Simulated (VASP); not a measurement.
# AlFe (CsCl type) in VASP: further runs

The runs below take AlFe (CsCl type) through single point, with PBE.

Program: VASP 6.6.1. These are calculated values, not measurements. Logs are shortened: lines on timing, memory, paths and dates and some standing lists are left out, and cuts for length are marked.

### 1 The cell of the first run

Symmetry: R3m, No. 160, trigonal system. The conventional cell has a = 4.059 Å, b = 4.059 Å, c = 4.971 Å, α = 90.00°, β = 90.00°, γ = 120.00°. Fe (site symmetry 3m) has 8 Al at 2.43 to 2.55 Å and 6 Fe at 2.87 Å within 3.2 Å. Al (site symmetry 3m) has 8 Fe at 2.43 to 2.55 Å and 6 Al at 2.87 Å within 3.2 Å.

### 2 Single point, PBE

Input file INCAR:

```
SYSTEM = AlFe
ALGO = Normal ; EDIFF = 1E-7
ENCUT = 520 ; GGA = PE
ISIF = 2 ; ISMEAR = -1
LASPH = .TRUE. ; LCHARG = .FALSE.
LREAL = .FALSE. ; LWAVE = .FALSE.
NBANDS = 12 ; NELM = 60
PREC = Accurate ; SIGMA = 0.1
```

Input file KPOINTS:

```
k-points
0
G
  4 4 4
  0 0 0
```

Input file POSCAR:

```
AlFe
1.0
    2.8700000000      0.0000000000      0.0000000000
    0.0000000000      2.8700000000      0.0000000000
    0.0000000000      0.0000000000      2.8700000000
Fe Al
1 1
Direct
    0.0120700405      0.0120700405      0.0120700405
    0.5000000000      0.5000000000      0.5000000000
```

Potentials or basis: VASP PAW PBE potentials, release 64 (Fe, Al).

The run is started by

```console
$ cat potpaw_PBE.64/Fe/POTCAR potpaw_PBE.64/Al/POTCAR > POTCAR
$ mpirun -np 1 vasp_std > vasp.out
```

OUTCAR:

```text
SYSTEM = AlFe
   EDIFF = 1E-7
   ENCUT = 520
   GGA = PE
   ISIF = 2
   ISMEAR = -1
   LASPH = .TRUE.
   LREAL = .FALSE.
   NELM = 60
   PREC = Accurate

 ion  position               nearest neighbor table
   1  0.012  0.012  0.012-   2 2.43   2 2.47   2 2.47   2 2.47   2 2.51   2 2.51   2 2.51   2 2.55

   2  0.500  0.500  0.500-   1 2.43   1 2.47   1 2.47   1 2.47   1 2.51   1 2.51   1 2.51   1 2.55

  LATTYP: Found a simple cubic cell.
 ALAT       =     2.8700000000

  Lattice vectors:

 A1 = (   2.8700000000,   0.0000000000,   0.0000000000)
 A2 = (   0.0000000000,   2.8700000000,   0.0000000000)
 A3 = (   0.0000000000,   0.0000000000,   2.8700000000)

Analysis of symmetry for initial positions (statically):
=====================================================================
 Subroutine PRICEL returns:
 Original cell was already a primitive cell.

 Routine SETGRP: Setting up the symmetry group for a
 simple cubic supercell.

 Subroutine GETGRP returns: Found  6 space group operations
 (whereof  6 operations were pure point group operations)
 out of a pool of 48 trial point group operations.

The static configuration has the point symmetry C_3v.

Analysis of symmetry for dynamics (positions and initial velocities):
=====================================================================
 Subroutine PRICEL returns:
 Original cell was already a primitive cell.

 Routine SETGRP: Setting up the symmetry group for a
 simple cubic supercell.

 Subroutine GETGRP returns: Found  6 space group operations
 (whereof  6 operations were pure point group operations)
 out of a pool of 48 trial point group operations.

The dynamic configuration has the point symmetry C_3v.

 Subroutine INISYM returns: Found  6 space group operations
 (whereof  6 operations are pure point group operations),
 and found     1 'primitive' translations

----------------------------------------------------------------------------------------

                                     Primitive cell

  volume of cell :      23.6399

  direct lattice vectors                    reciprocal lattice vectors
     2.870000000  0.000000000  0.000000000     0.348432056  0.000000000  0.000000000
     0.000000000  2.870000000  0.000000000     0.000000000  0.348432056  0.000000000
     0.000000000  0.000000000  2.870000000     0.000000000  0.000000000  0.348432056

  length of vectors
[... 77 lines left out ...]
   ISYM   =      2    0-nonsym 1-usesym 2-fastsym
   POTIM  = 0.5000    time-step for ionic-motion
   TEBEG  =    0.0;   TEEND  =   0.0 temperature during run
   PSTRESS=    0.0 pullay stress
   NELECT =      11.0000    total number of electrons
   NUPDOWN=      -1.0000    fix difference up-down
   EMIN   =  10.00;   EMAX   =-10.00  energy-range for DOS
   EFERMI =   0.00;   METHOD = LEGACY
   ISMEAR =    -1;   SIGMA  =   0.10  broadening in eV -4-tet -1-fermi 0-gaus
   EFERMI_NEDOS =   21; number of points for ismear=-14 and -15
   IALGO  =     38    algorithm
   IMIX   =      4    mixing-type and parameters
     AMIX     =   0.40;   BMIX     =  1.00
     AMIX_MAG =   1.60;   BMIX_MAG =  1.00
  volume/ion in A,a.u.               =      11.82        79.76
  Fermi-wavevector in a.u.,A,eV,Ry     =   1.268597  2.397302 21.896393  1.609339
  Thomas-Fermi vector in A             =   2.401684
   LORBIT       =      0    0 simple, 1 ext, 2 COOP (PROOUT), +10 PAW based schemes
   GGA     = PE    functional components
   LHFCALC =     F    Hartree Fock is set to
   AEXX    =    0.0000 exact exchange contribution
   IVDW    =     0    specifies the selected vdW correction
   LEPSILON=     F    determine dielectric tensor
   LRPA    =     F    only Hartree local field effects (RPA)
 non-spin polarized calculation
  energy-cutoff  :      520.00
  volume of cell :       23.64
 maximum number of plane-waves:       647
 NGX is ok and might be reduce to    24
   NGX = 11   NGY = 11   NGZ = 11

 number of electron      11.0000001 magnetization

 Free energy of the ion-electron system (eV)
  ---------------------------------------------------
  ext. energy  EPLUGINS =         0.00000000
  ---------------------------------------------------
  free energy    TOTEN  =       -12.74319345 eV

  energy without entropy =      -12.68413034  energy(sigma->0) =      -12.71366189

 E-fermi :   8.1446     XC(G=0): -12.1638

 val. band max:        7.8063669882   @ k =   0.5000   0.2500   0.0000
 cond. band min:       8.1485274209   @ k =   0.0000   0.0000   0.0000
 fundamental gap:      0.3421604328
 Fermi energy:         8.1446418191

 k-point     1 :       0.0000    0.0000    0.0000
  band No.  band energies     occupation
      1      -2.3698      2.00000
      2       5.7639      2.00000
      3       5.7639      2.00000
      4       8.1485      0.98057
      5       8.1539      0.95372
      6       8.1539      0.95368
      7      14.4615      0.00000
      8      14.4615      0.00000
      9      14.4741      0.00000
     10      17.4564      0.00000
     11      17.4564      0.00000
     12      23.8151      0.00000
[... 166 lines left out ...]
 k-point    13 :       0.5000    0.5000    0.5000
  band No.  band energies     occupation
      1       4.6625      2.00000
      2       4.6625      2.00000
      3       4.6632      2.00000
      4       8.8908      0.00115
      5       8.8908      0.00115
      6      11.0715      0.00000
      7      11.0727      0.00000
      8      11.0727      0.00000
      9      12.3134      0.00000
     10      14.2350      0.00000
     11      14.2350      0.00000
     12      14.2703      0.00000

------------------------ aborting loop because EDIFF is reached ----------------------------------------

  FORCE on cell =-STRESS in cart. coord.  units (eV):
  Direction    XX          YY          ZZ          XY          YZ          ZX
  --------------------------------------------------------------------------------------
  -------------------------------------------------------------------------------------
  Total       -0.1297236     -0.1297236     -0.1297236      0.0286133      0.0286133      0.0286133
  in kB       -8.7919215     -8.7919215     -8.7919215      1.9392487      1.9392487      1.9392487
  external PRESSURE =      -8.7919215 kB  Pullay stress =       0.0000000 kB

 VOLUME and BASIS-vectors are now :
 -----------------------------------------------------------------------------
  energy-cutoff  :      520.00
  volume of cell :       23.64
      direct lattice vectors                 reciprocal lattice vectors
     2.870000000  0.000000000  0.000000000     0.348432056  0.000000000  0.000000000
     0.000000000  2.870000000  0.000000000     0.000000000  0.348432056  0.000000000
     0.000000000  0.000000000  2.870000000     0.000000000  0.000000000  0.348432056

 POSITION                                       TOTAL-FORCE (eV/Angst)
 -----------------------------------------------------------------------------------
      0.03464      0.03464      0.03464        -0.278696     -0.278696     -0.278696
      1.43500      1.43500      1.43500         0.278696      0.278696      0.278696
 -----------------------------------------------------------------------------------
    total drift:                               -0.000060     -0.000060     -0.000062

  FREE ENERGIE OF THE ION-ELECTRON SYSTEM (eV)
  ---------------------------------------------------
  free  energy   TOTEN  =       -12.7431934473 eV

  energy  without entropy=      -12.6841303389  energy(sigma->0) =      -12.71366189
```

It took 7.3 s on 1 thread of AMD EPYC 7R43 (Zen 3), shared host; peak memory 0.1 GiB.

What came out:

* Free energy: -12.7432 eV
* Pressure: -0.9 GPa
* Largest force: 0.483 eV/Å
* Band gap on the k mesh: zero (an odd number of electrons rules out a gap without spin polarisation)

Forces in eV/Å, atoms in the order of the input:
```
Fe  -0.279 -0.279 -0.279
Al   0.279  0.279  0.279
```

Levels at points of the mesh, in eV from the Fermi level:
```csv
k point,band 1,band 2,band 3,band 4,band 5,band 6,band 7,band 8,band 9,band 10
"(0.00, 0.00, 0.00)",-10.51,-2.38,-2.38,0.00,0.01,0.01,6.32,6.32,6.33,9.31
"(0.50, 0.00, 0.00)",-6.33,-6.07,-1.71,-1.00,-1.00,0.14,1.13,8.59,11.05,11.05
"(0.50, 0.50, 0.00)",-4.89,-2.47,-2.21,-2.18,-0.75,-0.75,0.70,3.38,4.28,12.79
"(0.50, 0.50, 0.50)",-3.48,-3.48,-3.48,0.75,0.75,2.93,2.93,2.93,4.17,6.09
```

Caveat: the k points lie up to 0.55 Å⁻¹ apart, too coarse for converged energies and pressures of a metal; the run has no spin polarisation.

### 3 Single point, PBE

Input file INCAR:

```
SYSTEM = AlFe
PREC = Accurate ; ENCUT = 520
EDIFF = 1E-6 ; ISMEAR = -1
SIGMA = 0.1 ; LREAL = .False.
LASPH = .True. ; NELM = 60
ALGO = Normal ; ISIF = 2
LWAVE = .False. ; LCHARG = .False.
GGA = PE ; NBANDS = 12
```

Input file KPOINTS:

```
Automatic mesh
0
Gamma
  8 8 8
  0 0 0
```

POSCAR: that of step 2 with these lines changed.

```diff
@@ -8,3 +8,3 @@
 Direct
-    0.0120700405      0.0120700405      0.0120700405
+    0.0000000000      0.0000000000      0.0000000000
     0.5000000000      0.5000000000      0.5000000000
```

Potentials or basis: VASP PAW PBE potentials, release 64 (Fe, Al).

The run is started by

```console
$ cat potpaw_PBE.64/Fe/POTCAR potpaw_PBE.64/Al/POTCAR > POTCAR
$ mpirun -np 1 vasp_std > vasp.out
```

Wall time 13 s (1 thread of AMD EPYC 7R43 (Zen 3), shared host); peak memory 0.11 GiB.

It converged, with:

```yaml
Free_energy: -12.6492 eV
Pressure: 0.4 GPa
Band_gap_on_the_k_mesh: zero (an odd number of electrons rules out a gap without spin polarisation)
```

Levels at points of the mesh, in eV from the Fermi level:
```csv
k point,band 2,band 3,band 4,band 5,band 6,band 7,band 8,band 9,band 10,band 11
"(0.00, 0.00, 0.00)",-2.22,-2.22,0.15,0.15,0.15,6.51,6.51,6.51,9.49,9.49
"(0.50, 0.00, 0.00)",-5.89,-1.56,-0.86,-0.86,0.27,1.27,8.79,11.24,11.24,12.17
"(0.50, 0.50, 0.00)",-2.28,-2.01,-2.01,-0.61,-0.61,0.84,3.55,4.44,12.98,16.24
"(0.50, 0.50, 0.50)",-3.32,-3.32,0.88,0.88,3.12,3.12,3.12,4.39,6.25,6.25
```

Caveat: the run has no spin polarisation. Spin polarisation is off, so any magnetic state and its effect on volume and gap are missing.

The gap in the log of VASP goes by the Fermi energy; the results here count the filled bands.